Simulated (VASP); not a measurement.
WS2, 3 atoms in the cell. The cell holds a slab with vacuum, 3 atoms: a = 2.938 Å, b = 2.938 Å, c = 15.415 Å, α = 90.00°, β = 90.00°, γ = 120.00°. 

```yaml
Program: VASP 6.6.1
Task: single point
Functional: PBE
Dispersion: D3(BJ)
Potentials_or_basis: VASP PAW PBE potentials, release 64 (W_sv, S)
Cutoff: 500 eV
k_mesh: 18 × 18 × 3
Occupations: tetrahedron
Spin: no spin polarisation
Dipole_correction: no
Further_INCAR_settings: ALGO = Normal; EDIFF = 1e-06; NBANDS = 20
```

Potentials or basis: VASP PAW PBE potentials, release 64 (W_sv, S).

Command:

```bash
$ cat potpaw_PBE.64/W_sv/POTCAR potpaw_PBE.64/S/POTCAR > POTCAR
$ mpirun -np 1 vasp_std > vasp.out
```

Hardware: 1 thread of Intel Xeon 8259CL, with other jobs on the host.

**Question.** Estimate the wall time of this run.

**Answer.** Wall time 3 min on 1 thread of Intel Xeon 8259CL, with other jobs on the host, peak memory 0.34 GiB. Counts: scf iterations 21, k points 74.
